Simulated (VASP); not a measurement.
## TiNi: single point with PBEsol

The system is TiNi.

```xyz
2
Lattice="2.9094 0.0000 0.0000 0.0000 2.9094 0.0000 0.0000 0.0000 3.1046" Properties=species:S:1:pos:R:3 pbc="T T T"
Ti    1.4547    1.4547    1.5523
Ni    0.0000    0.0000    0.0000
```

This cell differs from its parent crystal: uniaxial strain along c: +4.5 %, then relaxed in part.

```
Program             : VASP 6.6.1
Task                : single point
Functional          : PBEsol
Potentials or basis : VASP PAW PBE potentials, release 64 (Ti_sv, Ni)
Cutoff              : 550 eV
k mesh              : 18 × 18 × 18
Occupations         : gaussian, width 0.1 eV
Spin                : no spin polarisation
```

```yaml
Pressure: -0.8 GPa
Band_gap_on_the_k_mesh: zero (bands 11 and 12 overlap by 2.04 eV)
```

Stress tensor (GPa, compression positive):
```
-0.17  0.00  0.00
 0.00 -0.17  0.00
 0.00  0.00 -2.02
```

Levels at points of the mesh, in eV from the Fermi level:
```
           k point  band 9  band 10  band 11  band 12  band 13  band 14
(0.00, 0.00, 0.00)   -2.08    -1.85     0.27     0.61     2.66     2.66
(0.50, 0.00, 0.00)   -2.07    -1.73    -0.69    -0.40     0.23     0.84
(0.50, 0.50, 0.00)   -1.20    -0.50     0.86     0.86     1.32     2.29
(0.00, 0.00, 0.50)   -2.04    -1.62    -0.94    -0.91     0.93     0.93
(0.50, 0.00, 0.50)   -1.41    -0.78     0.28     0.46     0.75     2.31
(0.50, 0.50, 0.50)   -2.09    -2.09    -1.35    -1.19     3.05     3.42
```

Wall time 85 s on 4 MPI ranks on Intel(R) Xeon(R) Platinum 8259CL CPU @ 2.50GHz (Skylake/Cascade Lake) (shared host), peak memory 0.62 GiB a rank.

Caveat: the cell differs from its parent crystal (uniaxial strain along c: +4.5 %, then relaxed in part); the PAW data sets were made with another functional, which shifts forces and pressure a little. Spin polarisation is off, so any magnetic state and its effect on volume and gap are missing.
